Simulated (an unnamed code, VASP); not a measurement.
# One calculation of Ge, two programs

```
Ge
1.0
     3.99759    0.00000    0.00000
    -1.99879    3.46201    0.00000
     0.00000    0.00000    6.59938
Ge
4
Direct
  0.66667 0.33333 0.06290
  0.33333 0.66667 0.56290
  0.66667 0.33333 0.43710
  0.33333 0.66667 0.93710
```

Alike in both runs: task single point; functional r2SCAN; k mesh 10 × 10 × 6; occupations fermi-dirac, width 0.15 eV; no spin polarisation.

|  | VASP | unnamed code |
| --- | --- | --- |
| version | VASP 6.6.1 | unnamed code |
| potentials or method | VASP PAW PBE potentials, release 64 (Ge_d), cutoff 550 eV | plane waves, PAW |
| valence electrons in the cell | 56 | 56 |

The unnamed code gave:

* pressure (GPa): 0.0
* traceless stress, the component that is largest in VASP (GPa): 0.04

Question: Which values does VASP return?

Answer: Pressure (GPa): 0.1; traceless stress, the component that is largest in VASP (GPa): 0.08.

VASP's potentials were made for PBE, not for r2SCAN. With one functional, cell and mesh, what is left measures potentials, basis and numerics.
